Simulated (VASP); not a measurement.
# NdZrS2 (P-6m2) in VASP: notebook

The runs below take NdZrS2 through relaxation of cell and atoms, single point, with PBE.

Program: VASP 6.6.1. These are calculated values, not measurements. Logs are shortened: lines on timing, memory, paths and dates and some standing lists are left out, and cuts for length are marked.

**1. The cell of the first run**

It takes space group P-6m2 (No. 187, hexagonal). Conventional cell: a = 3.937 Å, b = 3.937 Å, c = 6.794 Å, α = 90.00°, β = 90.00°, γ = 120.00°. Within 3.2 Å of Nd (site symmetry -6m2) lie 6 S at 2.44 Å. Zr (site symmetry -6m2) has 6 S at 3.38 Å and 2 Nd at 3.40 Å and 6 Zr at 3.94 Å within 4.4 Å. Within 2.5 Å of S (site symmetry 3m) lie 1 S at 1.80 Å and 3 Nd at 2.44 Å.

The cell was generated, and may not be a known phase.

**2. Relaxation of cell and atoms, PBE**

INCAR reads:

```
  PREC = Accurate
  ENCUT = 500
  EDIFF = 1E-7
  ISMEAR = 0
  SIGMA = 0.2
  LREAL = False
  LASPH = True
  NELM = 200
  ALGO = Normal
  ISIF = 3
  LWAVE = False
  LCHARG = False
  GGA = PE
  IBRION = 2
  NSW = 36
  EDIFFG = -0.08
  GGA_COMPAT = False
  NELMIN = 4
  LMAXMIX = 6
```

KPOINTS reads:

```
regular mesh
0
Gamma
  6 6 3
```

POSCAR reads:

```
NdZrS2
1.0
    3.9366871700      0.0000000000      0.0000000000
   -1.9683435900      3.4092711000      0.0000000000
    0.0000000000      0.0000000000      6.7940973800
Nd Zr S
1 1 2
Direct
    0.6666666700      0.3333333300      0.5000000000
    0.6666666700      0.3333333300      0.0000000000
    0.3333333300      0.6666666700      0.3678031600
    0.3333333300      0.6666666700      0.6321968400
```

Potentials or basis: VASP PAW PBE potentials, release 64 (Nd_3, Zr_sv, S), 4f in core.

Launch:

```sh
$ cat potpaw_PBE.64/Nd_3/POTCAR potpaw_PBE.64/Zr_sv/POTCAR potpaw_PBE.64/S/POTCAR > POTCAR
$ mpirun -np 1 vasp_std > vasp.out
```

OUTCAR:

```text
PREC = Accurate
   ENCUT = 500
   EDIFF = 1E-7
   ISMEAR = 0
   LREAL = False
   LASPH = True
   NELM = 200
   ISIF = 3
   GGA = PE
   IBRION = 2
   NSW = 36
   EDIFFG = -0.08
   NELMIN = 4

 ion  position               nearest neighbor table
   1  0.667  0.333  0.500-   3 2.44   4 2.44   3 2.44   4 2.44   3 2.44   4 2.44   2 3.40   2 3.40

   2  0.667  0.333  0.000-   1 3.40   1 3.40
   3  0.333  0.667  0.368-   4 1.80   1 2.44   1 2.44   1 2.44
   4  0.333  0.667  0.632-   3 1.80   1 2.44   1 2.44   1 2.44

  LATTYP: Found a hexagonal cell.
 ALAT       =     3.9366871700
 C/A-ratio  =     1.7258413195

  Lattice vectors:

 A1 = (   3.9366871700,   0.0000000000,   0.0000000000)
 A2 = (  -1.9683435900,   3.4092711000,   0.0000000000)
 A3 = (   0.0000000000,   0.0000000000,   6.7940973800)

Analysis of symmetry for initial positions (statically):
=====================================================================
 Subroutine PRICEL returns:
 Original cell was already a primitive cell.

 Routine SETGRP: Setting up the symmetry group for a
 hexagonal supercell.

 Subroutine GETGRP returns: Found 12 space group operations
 (whereof 12 operations were pure point group operations)
 out of a pool of 24 trial point group operations.

The static configuration has the point symmetry D_3h.

Analysis of symmetry for dynamics (positions and initial velocities):
=====================================================================
 Subroutine PRICEL returns:
 Original cell was already a primitive cell.

 Routine SETGRP: Setting up the symmetry group for a
 hexagonal supercell.

 Subroutine GETGRP returns: Found 12 space group operations
 (whereof 12 operations were pure point group operations)
 out of a pool of 24 trial point group operations.

The dynamic configuration has the point symmetry D_3h.

 Subroutine INISYM returns: Found 12 space group operations
 (whereof 12 operations are pure point group operations),
 and found     1 'primitive' translations

----------------------------------------------------------------------------------------

                                     Primitive cell

  volume of cell :      91.1852

  direct lattice vectors                    reciprocal lattice vectors
     3.936687170  0.000000000  0.000000000     0.254020692  0.146658915  0.000000000
    -1.968343590  3.409271100  0.000000000     0.000000000  0.293317830  0.000000000
     0.000000000  0.000000000  6.794097380     0.000000000  0.000000000  0.147186586

  length of vectors
     3.936687170  3.936687176  6.794097380     0.293317830  0.293317830  0.147186586

  position of ions in fractional coordinates (direct lattice)
     0.666666670  0.333333330  0.500000000
     0.666666670  0.333333330  0.000000000
     0.333333330  0.666666670  0.367803160
     0.333333330  0.666666670  0.632196840

  ion indices of the primitive-cell ions
   primitive index   ion index
                 1           1
                 2           2
                 3           3
                 4           4

----------------------------------------------------------------------------------------

 KPOINTS: regular mesh

Automatic generation of k-mesh.
 Grid dimensions read from file:
 generate k-points for:    6    6    3

 Generating k-lattice:

  Cartesian coordinates                     Fractional coordinates (reciprocal lattice)
     0.042336782  0.024443153  0.000000000     0.166666667  0.000000000  0.000000000
     0.000000000  0.048886305  0.000000000     0.000000000  0.166666667  0.000000000
     0.000000000  0.000000000  0.049062195     0.000000000  0.000000000  0.333333333

  Length of vectors
     0.048886305  0.048886305  0.049062195

  Shift w.r.t. Gamma in fractional coordinates (k-lattice)
     0.000000000  0.000000000  0.000000000

 Subroutine IBZKPT returns following result:
 ===========================================

 Found     14 irreducible k-points:

 Following reciprocal coordinates:
            Coordinates               Weight
  0.000000  0.000000  0.000000      1.000000
  0.166667  0.000000  0.000000      6.000000
  0.333333  0.000000  0.000000      6.000000
  0.500000  0.000000  0.000000      3.000000
  0.166667  0.166667  0.000000      6.000000
  0.333333  0.166667  0.000000     12.000000
  0.333333  0.333333  0.000000      2.000000
  0.000000  0.000000  0.333333      2.000000
  0.166667  0.000000  0.333333     12.000000
  0.333333  0.000000  0.333333     12.000000
  0.500000  0.000000  0.333333      6.000000
  0.166667  0.166667  0.333333     12.000000
  0.333333  0.166667  0.333333     24.000000
  0.333333  0.333333  0.333333      4.000000
   k-points           NKPTS =     14   k-points in BZ     NKDIM =     14   number of bands    NBANDS=     21
   number of dos      NEDOS =    301   number of ions     NIONS =      4
   total plane-waves  NPLWV =  45000
   dimension x,y,z NGX =    30 NGY =   30 NGZ =   50
   dimension x,y,z NGXF=    60 NGYF=   60 NGZF=  100
   ions per type =               1   1   2
   NGX,Y,Z   is equivalent  to a cutoff of  12.67, 12.67, 12.23 a.u.
   NGXF,Y,Z  is equivalent  to a cutoff of  25.34, 25.34, 24.47 a.u.
 SYSTEM =  unknown system
   PREC   = accura    normal or accurate (medium, high low for compatibility)
   ISTART =      0    job   : 0-new  1-cont  2-samecut
   ICHARG =      2    charge: 1-file 2-atom 10-const
   ISPIN  =      1    spin polarized calculation?
   LNONCOLLINEAR =      F non collinear calculations
   LSORBIT =      F    spin-orbit coupling
   LASPH  =      T    aspherical Exc in radial PAW
   ENCUT  =  500.0 eV  36.75 Ry    6.06 a.u.   7.18  7.18 12.39*2*pi/ulx,y,z
   NELM   =    200;   NELMIN=  4; NELMDL= -5     # of ELM steps
   EDIFF  = 0.1E-06   stopping-criterion for ELM
   LREAL  =      F    real-space projection
   EDIFFG = -.8E-01   stopping-criterion for IOM
   NSW    =     36    number of steps for IOM
   IBRION =      2    ionic relax: 0-MD 1-quasi-New 2-CG
   NFREE  =      1    steps in history (QN), initial steepest desc. (CG)
   ISIF   =      3    stress and relaxation
   ISYM   =      2    0-nonsym 1-usesym 2-fastsym
   POTIM  = 0.5000    time-step for ionic-motion
   TEBEG  =    0.0;   TEEND  =   0.0 temperature during run
   PSTRESS=    0.0 pullay stress
   NELECT =      35.0000    total number of electrons
   NUPDOWN=      -1.0000    fix difference up-down
   EMIN   =  10.00;   EMAX   =-10.00  energy-range for DOS
   EFERMI =   0.00;   METHOD = LEGACY
   ISMEAR =     0;   SIGMA  =   0.20  broadening in eV -4-tet -1-fermi 0-gaus
   EFERMI_NEDOS =   21; number of points for ismear=-14 and -15
   IALGO  =     38    algorithm
   IMIX   =      4    mixing-type and parameters
     AMIX     =   0.40;   BMIX     =  1.00
     AMIX_MAG =   1.60;   BMIX_MAG =  1.00
  volume/ion in A,a.u.               =      22.80       153.84
  Fermi-wavevector in a.u.,A,eV,Ry     =   1.189751  2.248304 19.259151  1.415508
  Thomas-Fermi vector in A             =   2.325851
   LORBIT       =      0    0 simple, 1 ext, 2 COOP (PROOUT), +10 PAW based schemes
   GGA     = PE    functional components
   LHFCALC =     F    Hartree Fock is set to
   AEXX    =    0.0000 exact exchange contribution
   IVDW    =     0    specifies the selected vdW correction
   LEPSILON=     F    determine dielectric tensor
   LRPA    =     F    only Hartree local field effects (RPA)
 conjugate gradient relaxation of ions
 non-spin polarized calculation
 Gauss-broadening in eV      SIGMA  =   0.20
  energy-cutoff  :      500.00
  volume of cell :       91.19
 maximum number of plane-waves:      2349
 NGX is ok and might be reduce to    30
   NGX = 15   NGY = 15   NGZ = 25

--------------------------------------- Ionic step        1  -------------------------------------------

 number of electron      34.9999997 magnetization

 Free energy of the ion-electron system (eV)
  ---------------------------------------------------
  ext. energy  EPLUGINS =         0.00000000
  ---------------------------------------------------
  free energy    TOTEN  =       -17.71431454 eV

  energy without entropy =      -17.61656743  energy(sigma->0) =      -17.66544098

------------------------ aborting loop because EDIFF is reached ----------------------------------------

  FORCE on cell =-STRESS in cart. coord.  units (eV):
  Direction    XX          YY          ZZ          XY          YZ          ZX
  --------------------------------------------------------------------------------------
  -------------------------------------------------------------------------------------
  Total       17.2975667     17.2975668     21.2653894     -0.0000000      0.0000000      0.0000000
  in kB      303.9284731    303.9284738    373.6454636     -0.0000004      0.0000000      0.0000000
  external PRESSURE =     327.1674701 kB  Pullay stress =       0.0000000 kB
[... 95 lines left out ...]
  FREE ENERGIE OF THE ION-ELECTRON SYSTEM (eV)
  ---------------------------------------------------
  free  energy   TOTEN  =       -23.7664001236 eV

  energy  without entropy=      -23.6800625968  energy(sigma->0) =      -23.72323136

 E-fermi :   4.2307     XC(G=0):  -9.0389

 val. band max:        4.1980358435   @ k =   0.3333   0.0000   0.3333
 cond. band min:       4.2830566693   @ k =   0.3333   0.3333   0.0000
 fundamental gap:      0.0850208258
 Fermi energy:         4.2306715305

 k-point     1 :       0.0000    0.0000    0.0000
  band No.  band energies     occupation
      1     -46.3011      2.00000
      2     -33.8806      2.00000
      3     -24.2227      2.00000
      4     -24.2227      2.00000
      5     -24.2128      2.00000
      6     -15.1279      2.00000
[... 325 lines left out ...]
     20       5.1392      0.00000
     21       5.2238      0.00000

 E-fermi :   5.4287     XC(G=0):  -9.7081

 val. band max:        5.4266807521   @ k =   0.3333   0.3333   0.3333
 cond. band min:       5.4358602167   @ k =   0.1667   0.0000   0.3333
 fundamental gap:      0.0091794646
 Fermi energy:         5.4287469034

 k-point     1 :       0.0000    0.0000    0.0000
  band No.  band energies     occupation
      1     -44.9596      2.00000
      2     -32.4385      2.00000
      3     -22.9439      2.00000
      4     -22.8362      2.00000
      5     -22.8362      2.00000
      6     -13.9008      2.00000
[... 325 lines left out ...]
     20       6.7111      0.00000
     21       6.7321      0.00000

 E-fermi :  10.3248     XC(G=0): -12.1659

 val. band max:       10.2282739000   @ k =   0.3333   0.3333   0.3333
 cond. band min:      10.4052199777   @ k =   0.1667   0.1667   0.3333
 fundamental gap:      0.1769460777
 Fermi energy:        10.3248208680

 k-point     1 :       0.0000    0.0000    0.0000
  band No.  band energies     occupation
      1     -38.1588      2.00000
      2     -27.2937      2.00000
      3     -16.6705      2.00000
      4     -15.8930      2.00000
      5     -15.8930      2.00000
      6      -9.6077      2.00000
[... 325 lines left out ...]
     20      13.0578      0.00000
     21      13.7817      0.00000

[... ionic steps 4 to 13 ...]

--------------------------------------- Ionic step       14  -------------------------------------------

 number of electron      35.0000002 magnetization

------------------------ aborting loop because EDIFF is reached ----------------------------------------
[... 71 lines left out ...]
--------------------------------------- Ionic step       16  -------------------------------------------

 number of electron      35.0000001 magnetization

 Free energy of the ion-electron system (eV)
  ---------------------------------------------------
  ext. energy  EPLUGINS =         0.00000000
  ---------------------------------------------------
  free energy    TOTEN  =       -28.25526219 eV

  energy without entropy =      -28.19274772  energy(sigma->0) =      -28.22400496

 E-fermi :   7.4750     XC(G=0): -10.7709

 val. band max:        7.3908416864   @ k =   0.5000   0.0000   0.3333
 cond. band min:       7.5194497855   @ k =   0.5000   0.0000   0.0000
 fundamental gap:      0.1286080991
 Fermi energy:         7.4750130907

 k-point     1 :       0.0000    0.0000    0.0000
  band No.  band energies     occupation
      1     -41.9024      2.00000
      2     -30.4843      2.00000
      3     -20.0256      2.00000
      4     -19.8392      2.00000
      5     -19.8392      2.00000
      6     -12.0048      2.00000
[... 356 lines left out ...]
  FREE ENERGIE OF THE ION-ELECTRON SYSTEM (eV)
  ---------------------------------------------------
  free  energy   TOTEN  =       -28.2552621945 eV

  energy  without entropy=      -28.1927477247  energy(sigma->0) =      -28.22400496

 reached required accuracy - stopping structural energy minimisation
```

Run time: 5.8 min. Hardware: 1 thread of AMD EPYC 9R45 (Zen 5), shared host; peak memory 0.2 GiB.

Results:

```yaml
Free_energy: -28.2553 eV
Relaxed_volume: 20.79 Å³/atom
Relaxed_cell: a = 3.634 Å, b = 3.634 Å, c = 7.273 Å, α = 90.00°, β = 90.00°, γ = 120.00°
Space_group_after_relaxing_to_0.1_Å: P-6m2 (No. 187)
Energy_gained_by_relaxing: 2635.2 meV/atom
Ionic_steps: 16
Pressure_after_relaxing: 0.1 GPa
Largest_force_after_relaxing: 0.060 eV/Å
Band_gap_on_the_k_mesh: zero (an odd number of electrons rules out a gap without spin polarisation)
```

Forces on the atoms (eV/Å):
```
Nd   0.000  0.000  0.000
Zr   0.000  0.000  0.000
S    0.000  0.000 -0.060
S    0.000  0.000  0.060
```

The path:
```tsv
step	energy change (eV)	largest force (eV/Å)	pressure (GPa)	volume (Å³)
1	0.0000	13.5137	32.72	91.19
2	-3.0610	0.1569	-13.72	167.36
3	-6.0521	2.1996	-9.51	124.51
4	-6.0851	2.4884	-8.65	122.27
5	-6.0911	2.8365	-7.56	119.80
6	-7.8629	2.9937	-6.35	103.66
7	-7.9588	0.4385	46.85	62.99
8	-9.3338	3.2034	0.38	86.80
9	-9.3926	2.2721	21.96	70.80
10	-9.6749	2.9501	9.34	77.78
11	-10.4132	0.4141	5.20	78.94
12	-10.4308	0.0424	5.20	79.16
13	-10.5113	0.3101	-1.83	84.44
14	-10.5157	0.2536	-0.64	83.41
15	-10.5377	0.1297	-0.16	83.25
16	-10.5409	0.0595	0.13	83.16
```

Final structure:
```yaml
crystal:
  lattice:
    - [3.63354, 0.00000, 0.00000]
    - [-1.81677, 3.14674, 0.00000]
    - [0.00000, 0.00000, 7.27287]
  atoms:
    - { symbol: Nd, position: [0.66667, 0.33333, 0.50000] }
    - { symbol: Zr, position: [0.66667, 0.33333, 0.00000] }
    - { symbol: S, position: [0.33333, 0.66667, 0.22446] }
    - { symbol: S, position: [0.33333, 0.66667, 0.77554] }
```

Caveat: spin-orbit coupling is left out, which moves the levels of the heavy elements; the 4f electrons are frozen in the core, so they carry no moment and show no levels; an odd number of electrons without spin polarisation forces a metal; a magnetic or distorted state may lie lower; the run has no spin polarisation; the relaxation stopped at a loose force limit of 0.08 eV/Å, so its end isn't a converged minimum. Spin polarisation is off, so any magnetic state and its effect on volume and gap are missing.

[end of part 1 of 2]

The gap in the log of VASP goes by the Fermi energy; the results here count the filled bands.